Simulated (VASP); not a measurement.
# SnO (P4/nmm) in VASP: a series of runs

Runs on SnO. Level: PBEsol. Tasks: single point.

Everything below comes from runs of VASP 6.6.1. Logs are shortened: lines on timing, memory, paths and dates and some standing lists are left out, and cuts for length are marked.

### Step 1. The cell of the first run

Symmetry: P4/nmm, No. 129, tetragonal system. Conventional cell: a = 3.674 Å, b = 3.674 Å, c = 5.502 Å, α = 90.00°, β = 90.00°, γ = 90.00°. Within 3.0 Å of Sn (site symmetry 4mm) lie 4 O at 2.27 Å. O (site symmetry -4m2) has 4 Sn at 2.27 Å and 4 O at 2.60 Å within 3.0 Å.

### Step 2. Single point, PBEsol (18.56 Å³/atom)

File INCAR:

```
PREC = Accurate
ENCUT = 520
EDIFF = 1E-6
ISMEAR = 0
SIGMA = 0.15
LREAL = False
LASPH = True
NELM = 100
ALGO = Fast
ISIF = 2
LWAVE = False
LCHARG = False
GGA = PS
NBANDS = 28
```

File KPOINTS:

```
Automatic mesh
0
Gamma
  12 12 10
```

File POSCAR:

```
SnO
1.0
    3.6737695193      0.0000000000      0.0000000000
    0.0000000000      3.6737695193      0.0000000000
    0.0000000000      0.0000000000      5.5018372321
Sn O
2 2
Direct
    0.0000000000      0.5000000000      0.2425296443
    0.5000000000      0.0000000000      0.7574703557
    0.0000000000      0.0000000000      0.0000000000
    0.5000000000      0.5000000000      0.0000000000
```

Potentials or basis: VASP PAW PBE potentials, release 64 (Sn_d, O).

On the command line:

```console
$ cat potpaw_PBE.64/Sn_d/POTCAR potpaw_PBE.64/O/POTCAR > POTCAR
$ mpirun -np 1 vasp_std > vasp.out
```

OUTCAR:

```text
PREC = Accurate
   ENCUT = 520
   EDIFF = 1E-6
   ISMEAR = 0
   LREAL = False
   LASPH = True
   NELM = 100
   ISIF = 2
   GGA = PS

 ion  position               nearest neighbor table
   1  0.000  0.500  0.243-   3 2.27   4 2.27   3 2.27   4 2.27   2 3.72   2 3.72   2 3.72   2 3.72

   2  0.500  0.000  0.757-   3 2.27   4 2.27   4 2.27   3 2.27   1 3.72   1 3.72   1 3.72   1 3.72

   3  0.000  0.000  0.000-   1 2.27   2 2.27   1 2.27   2 2.27
   4  0.500  0.500  0.000-   1 2.27   2 2.27   2 2.27   1 2.27

  LATTYP: Found a simple tetragonal cell.
 ALAT       =     3.6737695193
 C/A-ratio  =     1.4976000000

  Lattice vectors:

 A1 = (   3.6737695193,   0.0000000000,   0.0000000000)
 A2 = (   0.0000000000,   3.6737695193,   0.0000000000)
 A3 = (   0.0000000000,   0.0000000000,   5.5018372321)

Analysis of symmetry for initial positions (statically):
=====================================================================
 Subroutine PRICEL returns:
 Original cell was already a primitive cell.

 Routine SETGRP: Setting up the symmetry group for a
 simple tetragonal supercell.

 Subroutine GETGRP returns: Found 16 space group operations
 (whereof  8 operations were pure point group operations)
 out of a pool of 16 trial point group operations.

The static configuration has the point symmetry D_2d.
 The point group associated with its full space group is D_4h.

Analysis of symmetry for dynamics (positions and initial velocities):
=====================================================================
 Subroutine PRICEL returns:
 Original cell was already a primitive cell.

 Routine SETGRP: Setting up the symmetry group for a
 simple tetragonal supercell.

 Subroutine GETGRP returns: Found 16 space group operations
 (whereof  8 operations were pure point group operations)
 out of a pool of 16 trial point group operations.

The dynamic configuration has the point symmetry D_2d.
 The point group associated with its full space group is D_4h.

 Subroutine INISYM returns: Found 16 space group operations
 (whereof  8 operations are pure point group operations),
 and found     1 'primitive' translations

----------------------------------------------------------------------------------------

                                     Primitive cell

  volume of cell :      74.2560

  direct lattice vectors                    reciprocal lattice vectors
     3.673769519  0.000000000  0.000000000     0.272199983  0.000000000  0.000000000
     0.000000000  3.673769519  0.000000000     0.000000000  0.272199983  0.000000000
     0.000000000  0.000000000  5.501837232     0.000000000  0.000000000  0.181757467

  length of vectors
     3.673769519  3.673769519  5.501837232     0.272199983  0.272199983  0.181757467

  position of ions in fractional coordinates (direct lattice)
     0.000000000  0.500000000  0.242529644
     0.500000000  0.000000000  0.757470356
     0.000000000  0.000000000  0.000000000
     0.500000000  0.500000000  0.000000000

  ion indices of the primitive-cell ions
   primitive index   ion index
                 1           1
                 2           2
                 3           3
                 4           4

----------------------------------------------------------------------------------------

 KPOINTS: Automatic mesh

Automatic generation of k-mesh.
 Grid dimensions read from file:
 generate k-points for:   12   12   10

 Generating k-lattice:

  Cartesian coordinates                     Fractional coordinates (reciprocal lattice)
     0.022683332  0.000000000  0.000000000     0.083333333  0.000000000  0.000000000
     0.000000000  0.022683332  0.000000000     0.000000000  0.083333333  0.000000000
     0.000000000  0.000000000  0.018175747     0.000000000  0.000000000  0.100000000

  Length of vectors
     0.022683332  0.022683332  0.018175747

  Shift w.r.t. Gamma in fractional coordinates (k-lattice)
     0.000000000  0.000000000  0.000000000

 Subroutine IBZKPT returns following result:
 ===========================================

 Found    168 irreducible k-points:

 Following reciprocal coordinates:
            Coordinates               Weight
  0.000000  0.000000  0.000000      1.000000
  0.083333  0.000000  0.000000      4.000000
  0.166667  0.000000  0.000000      4.000000
  0.250000  0.000000  0.000000      4.000000
  0.333333  0.000000  0.000000      4.000000
  0.416667  0.000000  0.000000      4.000000
[... 16 lines left out ...]
  0.333333  0.333333  0.000000      4.000000
  0.416667  0.333333  0.000000      8.000000
 [... further k-points ...]
   k-points           NKPTS =    168   k-points in BZ     NKDIM =    168   number of bands    NBANDS=     28
   number of dos      NEDOS =    301   number of ions     NIONS =      4
   total plane-waves  NPLWV =  32928
   dimension x,y,z NGX =    28 NGY =   28 NGZ =   42
   dimension x,y,z NGXF=    56 NGYF=   56 NGZF=   84
   ions per type =               2   2
   NGX,Y,Z   is equivalent  to a cutoff of  12.67, 12.67, 12.69 a.u.
   NGXF,Y,Z  is equivalent  to a cutoff of  25.34, 25.34, 25.38 a.u.
 SYSTEM =  unknown system
   PREC   = accura    normal or accurate (medium, high low for compatibility)
   ISTART =      0    job   : 0-new  1-cont  2-samecut
   ICHARG =      2    charge: 1-file 2-atom 10-const
   ISPIN  =      1    spin polarized calculation?
   LNONCOLLINEAR =      F non collinear calculations
   LSORBIT =      F    spin-orbit coupling
   LASPH  =      T    aspherical Exc in radial PAW
   ENCUT  =  520.0 eV  38.22 Ry    6.18 a.u.   6.83  6.83 10.23*2*pi/ulx,y,z
   NELM   =    100;   NELMIN=  2; NELMDL= -5     # of ELM steps
   EDIFF  = 0.1E-05   stopping-criterion for ELM
   LREAL  =      F    real-space projection
   EDIFFG = 0.1E-04   stopping-criterion for IOM
   NSW    =      0    number of steps for IOM
   IBRION =     -1    ionic relax: 0-MD 1-quasi-New 2-CG
   NFREE  =      0    steps in history (QN), initial steepest desc. (CG)
   ISIF   =      2    stress and relaxation
   ISYM   =      2    0-nonsym 1-usesym 2-fastsym
   POTIM  = 0.5000    time-step for ionic-motion
   TEBEG  =    0.0;   TEEND  =   0.0 temperature during run
   PSTRESS=    0.0 pullay stress
   NELECT =      40.0000    total number of electrons
   NUPDOWN=      -1.0000    fix difference up-down
   EMIN   =  10.00;   EMAX   =-10.00  energy-range for DOS
   EFERMI =   0.00;   METHOD = LEGACY
   ISMEAR =     0;   SIGMA  =   0.15  broadening in eV -4-tet -1-fermi 0-gaus
   EFERMI_NEDOS =   21; number of points for ismear=-14 and -15
   IALGO  =     68    algorithm
   IMIX   =      4    mixing-type and parameters
     AMIX     =   0.40;   BMIX     =  1.00
     AMIX_MAG =   1.60;   BMIX_MAG =  1.00
  volume/ion in A,a.u.               =      18.56       125.28
  Fermi-wavevector in a.u.,A,eV,Ry     =   1.332041  2.517193 24.141275  1.774334
  Thomas-Fermi vector in A             =   2.461006
   LORBIT       =      0    0 simple, 1 ext, 2 COOP (PROOUT), +10 PAW based schemes
   GGA     = PS    functional components
   LHFCALC =     F    Hartree Fock is set to
   AEXX    =    0.0000 exact exchange contribution
   IVDW    =     0    specifies the selected vdW correction
   LEPSILON=     F    determine dielectric tensor
   LRPA    =     F    only Hartree local field effects (RPA)
 non-spin polarized calculation
 RMM-DIIS sequential band-by-band and
 Gauss-broadening in eV      SIGMA  =   0.15
  energy-cutoff  :      520.00
  volume of cell :       74.26
 maximum number of plane-waves:      2032
 NGX is ok and might be reduce to    28

 number of electron      39.9999995 magnetization

 Free energy of the ion-electron system (eV)
  ---------------------------------------------------
  ext. energy  EPLUGINS =         0.00000000
  ---------------------------------------------------
  free energy    TOTEN  =       -23.74963127 eV

  energy without entropy =      -23.74833058  energy(sigma->0) =      -23.74898093

 E-fermi :   6.2816     XC(G=0): -10.1912

 val. band max:        6.2681508855   @ k =   0.5000   0.5000   0.1000
 cond. band min:       6.2847711181   @ k =   0.0833   0.0000   0.0000
 fundamental gap:      0.0166202326
 Fermi energy:         6.2816411725

 k-point     1 :       0.0000    0.0000    0.0000
  band No.  band energies     occupation
      1     -15.4070      2.00000
      2     -15.1825      2.00000
      3     -15.0983      2.00000
      4     -15.0804      2.00000
      5     -15.0804      2.00000
      6     -15.0753      2.00000
[... 20 lines left out ...]
     27      13.0205      0.00000
     28      13.4784      0.00000

 k-point     2 :       0.0833    0.0000    0.0000
  band No.  band energies     occupation
      1     -15.4031      2.00000
      2     -15.1791      2.00000
      3     -15.0993      2.00000
      4     -15.0830      2.00000
      5     -15.0821      2.00000
      6     -15.0737      2.00000
[... 20 lines left out ...]
     27      13.2022      0.00000
     28      14.2146      0.00000

 k-point     3 :       0.1667    0.0000    0.0000
  band No.  band energies     occupation
      1     -15.3923      2.00000
      2     -15.1719      2.00000
      3     -15.1021      2.00000
      4     -15.0895      2.00000
      5     -15.0868      2.00000
      6     -15.0692      2.00000
[... 20 lines left out ...]
     27      13.3675      0.00000
     28      15.7025      0.00000

 k-point     4 :       0.2500    0.0000    0.0000
  band No.  band energies     occupation
      1     -15.3771      2.00000
      2     -15.1765      2.00000
      3     -15.1100      2.00000
      4     -15.1056      2.00000
      5     -15.0970      2.00000
      6     -15.0932      2.00000
[... 578 lines left out ...]
     27      14.1563      0.00000
     28      14.1563      0.00000

 k-point    23 :       0.3333    0.3333    0.0000
  band No.  band energies     occupation
      1     -15.3610      2.00000
      2     -15.3049      2.00000
      3     -15.1256      2.00000
      4     -15.1219      2.00000
      5     -15.1002      2.00000
      6     -15.0982      2.00000
[... 20 lines left out ...]
     27      13.6574      0.00000
     28      14.5429      0.00000

 k-point    24 :       0.4167    0.3333    0.0000
  band No.  band energies     occupation
      1     -15.3608      2.00000
      2     -15.3340      2.00000
      3     -15.1293      2.00000
      4     -15.1274      2.00000
      5     -15.0906      2.00000
      6     -15.0902      2.00000
[... 20 lines left out ...]
     27      13.9567      0.00000
     28      14.5884      0.00000

 [... further k-points ...]

------------------------ aborting loop because EDIFF is reached ----------------------------------------

  FORCE on cell =-STRESS in cart. coord.  units (eV):
  Direction    XX          YY          ZZ          XY          YZ          ZX
  --------------------------------------------------------------------------------------
  -------------------------------------------------------------------------------------
  Total        0.2682005      0.2682005     -6.9233511      0.0000000      0.0000000      0.0000000
  in kB        5.7868016      5.7868016   -149.3810077      0.0000000      0.0000000      0.0000000
  external PRESSURE =     -45.9358015 kB  Pullay stress =       0.0000000 kB

 VOLUME and BASIS-vectors are now :
 -----------------------------------------------------------------------------
  energy-cutoff  :      520.00
  volume of cell :       74.26
      direct lattice vectors                 reciprocal lattice vectors
     3.673769519  0.000000000  0.000000000     0.272199983  0.000000000  0.000000000
     0.000000000  3.673769519  0.000000000     0.000000000  0.272199983  0.000000000
     0.000000000  0.000000000  5.501837232     0.000000000  0.000000000  0.181757467

 POSITION                                       TOTAL-FORCE (eV/Angst)
 -----------------------------------------------------------------------------------
      0.00000      1.83688      1.33436        -0.000000      0.000000     -2.312369
      1.83688      0.00000      4.16748        -0.000000      0.000000      2.312369
      0.00000      0.00000      0.00000        -0.000000     -0.000000      0.000000
      1.83688      1.83688      0.00000         0.000000      0.000000      0.000000
 -----------------------------------------------------------------------------------
    total drift:                                0.000000      0.000000      0.000000

  FREE ENERGIE OF THE ION-ELECTRON SYSTEM (eV)
  ---------------------------------------------------
  free  energy   TOTEN  =       -23.7496312692 eV

  energy  without entropy=      -23.7483305850  energy(sigma->0) =      -23.74898093
```

Wall time 6.4 min (1 thread of Oxide Virtual Turin-like, shared host); peak memory 0.35 GiB.

What came out:

* Free energy: -23.7496 eV
* Pressure: -4.6 GPa
* Largest force: 2.312 eV/Å
* Band gap on the k mesh: zero (bands 20 and 21 overlap by 0.18 eV)

Forces in eV/Å, atoms in the order of the input:
```
Sn   0.000  0.000 -2.312
Sn   0.000  0.000  2.312
O    0.000  0.000  0.000
O    0.000  0.000  0.000
```

Caveat: the stress differs along the axes, from -15 to 1 GPa; semilocal functionals underestimate gaps, and a narrow one can read as zero; the PAW data sets were made with another functional, which shifts forces and pressure a little; spin-orbit coupling is left out, which moves the levels of the heavy elements.

### Step 3. Single point, PBEsol (18.56 Å³/atom)

File INCAR:

```
SYSTEM = SnO
PREC = Accurate ; ENCUT = 520
EDIFF = 1E-7 ; ISMEAR = 0
SIGMA = 0.15 ; LREAL = .FALSE.
LASPH = .TRUE. ; NELM = 80
ALGO = Fast ; ISIF = 2
LWAVE = .FALSE. ; LCHARG = .FALSE.
GGA = PS ; NBANDS = 28
```

File KPOINTS:

```
regular mesh
0
G
  12 12 10
  0 0 0
```

File POSCAR:

```
SnO
1.0
    3.7487702404      0.0000000000      0.0000000000
    0.0000000000      3.7487702404      0.0000000000
    0.0000000000      0.0000000000      5.2838916539
Sn O
2 2
Direct
    0.0000000000      0.5000000000      0.2425296443
    0.5000000000      0.0000000000      0.7574703557
    0.0000000000      0.0000000000      0.0000000000
    0.5000000000      0.5000000000      0.0000000000
```

Potentials or basis: VASP PAW PBE potentials, release 64 (Sn_d, O).

On the command line:

```console
$ cat potpaw_PBE.64/Sn_d/POTCAR potpaw_PBE.64/O/POTCAR > POTCAR
$ mpirun -np 1 vasp_std > vasp.out
```

It took 7.4 min on 1 thread of Oxide Virtual Turin-like, shared host; peak memory 0.35 GiB.

The run converged. Its results:

```
Free energy            : -23.9784 eV
Pressure               : -5.1 GPa
Largest force          : 1.718 eV/Å
Band gap on the k mesh : zero (bands 20 and 21 overlap by 0.20 eV)
```

Forces on the atoms (eV/Å):
```
Sn   0.000  0.000 -1.718
Sn   0.000  0.000  1.718
O    0.000  0.000  0.000
O    0.000  0.000  0.000
```

Stress tensor (GPa, compression positive):
```
 -2.03   0.00   0.00
  0.00  -2.03   0.00
  0.00   0.00 -11.09
```

Levels at points of the mesh, in eV from the Fermi level:
```csv
k point,band 17,band 18,band 19,band 20,band 21,band 22,band 23,band 24
"(0.00, 0.00, 0.00)",-3.21,-2.41,-2.41,0.05,2.13,4.17,4.55,4.55
"(0.50, 0.00, 0.00)",-4.15,-4.15,-2.85,-2.85,2.55,2.55,5.76,5.76
"(0.50, 0.50, 0.00)",-2.19,-2.19,-1.79,-1.79,-0.16,-0.16,3.83,3.83
"(0.00, 0.00, 0.50)",-3.24,-2.73,-2.43,-2.43,2.37,3.03,3.03,4.13
"(0.50, 0.00, 0.50)",-4.13,-4.13,-1.95,-1.95,1.89,1.89,5.44,5.44
"(0.50, 0.50, 0.50)",-2.73,-2.73,-1.79,-1.79,1.93,1.93,3.15,3.15
```

Caveat: the stress differs along the axes, from -11 to -2 GPa; semilocal functionals underestimate gaps, and a narrow one can read as zero; the PAW data sets were made with another functional, which shifts forces and pressure a little; spin-orbit coupling is left out, which moves the levels of the heavy elements.

### Step 4. Single point, PBEsol (19.25 Å³/atom)

This run uses another cell than the first one, of 19.25 Å³/atom.

File INCAR:

```
PREC = Accurate
ENCUT = 520
EDIFF = 1E-7
ISMEAR = 0
SIGMA = 0.15
LREAL = False
LASPH = True
NELM = 60
ALGO = Fast
ISIF = 2
LWAVE = False
LCHARG = False
GGA = PS
NBANDS = 28
```

File KPOINTS:

```
Automatic mesh
0
Gamma
  12 12 10
```

File POSCAR:

```
SnO
1.0
    3.7186046182      0.0000000000      0.0000000000
    0.0000000000      3.7186046182      0.0000000000
    0.0000000000      0.0000000000      5.5689822762
Sn O
2 2
Direct
    0.0000000000      0.5000000000      0.2425296443
    0.5000000000      0.0000000000      0.7574703557
    0.0000000000      0.0000000000      0.0000000000
    0.5000000000      0.5000000000      0.0000000000
```

On the command line:

```console
$ cat potpaw_PBE.64/Sn_d/POTCAR potpaw_PBE.64/O/POTCAR > POTCAR
$ mpirun -np 1 vasp_std > vasp.out
```

Run time: 7.9 min. Hardware: 1 thread of Oxide Virtual Turin-like, shared host; peak memory 0.36 GiB.

Results (log left out):

| Quantity | Value |
| --- | --- |
| Free energy | -23.6508 eV |
| Pressure | -7.1 GPa |
| Largest force | 2.701 eV/Å |
| Band gap on the k mesh | zero (bands 20 and 21 overlap by 0.05 eV) |

Forces in eV/Å, atoms in the order of the input:
```
Sn   0.000  0.000 -2.701
Sn   0.000  0.000  2.701
O    0.000  0.000  0.000
O    0.000  0.000  0.000
```

Stress tensor (GPa, compression positive):
```
 -2.28   0.00   0.00
  0.00  -2.28   0.00
  0.00   0.00 -16.87
```

Levels at points of the mesh, in eV from the Fermi level:
| k point | band 17 | band 18 | band 19 | band 20 | band 21 | band 22 | band 23 | band 24 |
| --- | --- | --- | --- | --- | --- | --- | --- | --- |
| (0.00, 0.00, 0.00) | -2.86 | -1.82 | -1.82 | -0.01 | 2.21 | 4.39 | 4.70 | 4.70 |
| (0.50, 0.00, 0.00) | -3.58 | -3.58 | -2.68 | -2.68 | 2.34 | 2.34 | 5.87 | 5.87 |
| (0.50, 0.50, 0.00) | -2.17 | -2.17 | -1.22 | -1.22 | -0.06 | -0.06 | 3.76 | 3.76 |
| (0.00, 0.00, 0.50) | -2.88 | -2.80 | -1.84 | -1.84 | 2.89 | 3.29 | 3.29 | 4.49 |
| (0.50, 0.00, 0.50) | -3.57 | -3.57 | -1.89 | -1.89 | 1.60 | 1.60 | 5.63 | 5.63 |
| (0.50, 0.50, 0.50) | -2.57 | -2.57 | -1.22 | -1.22 | 1.94 | 1.94 | 2.77 | 2.77 |

Caveat: the stress differs along the axes, from -17 to -2 GPa; semilocal functionals underestimate gaps, and a narrow one can read as zero; the PAW data sets were made with another functional, which shifts forces and pressure a little; spin-orbit coupling is left out, which moves the levels of the heavy elements.

### Step 5. Overview

| cell | further INCAR settings | gap on the mesh (eV) | pressure (GPa) | largest force (eV/Å) |
| --- | --- | --- | --- | --- |
| a = 3.674, b = 3.674, c = 5.502 Å, 4 atoms | ALGO = Fast; EDIFF = 1e-06; NBANDS = 28 | none | -4.6 | 2.31 |
| a = 3.749, b = 3.749, c = 5.284 Å, 4 atoms | ALGO = Fast; EDIFF = 1e-07; NBANDS = 28 | none | -5.1 | 1.72 |
| a = 3.719, b = 3.719, c = 5.569 Å, 4 atoms | ALGO = Fast; EDIFF = 1e-07; NBANDS = 28 | none | -7.1 | 2.70 |

Alike in all rows: task single point; level PBEsol; potentials or basis VASP PAW PBE potentials, release 64 (Sn_d, O); no spin polarisation; k mesh 12 × 12 × 10; cutoff (eV) 520; smearing gaussian 0.15 eV.

Caveats: semilocal functionals underestimate gaps, and a narrow one can read as zero; the PAW data sets were made with another functional, which shifts forces and pressure a little; spin-orbit coupling is left out, which moves the levels of the heavy elements; the stress differs along the axes, from -15 to 1 GPa (at least some runs); the stress differs along the axes, from -11 to -2 GPa (at least some runs); the stress differs along the axes, from -17 to -2 GPa (at least some runs).

Total energies depend on the potentials used, so only differences within one code and one set of settings carry meaning.

The gap in the log of VASP goes by the Fermi energy; the results here count the filled bands.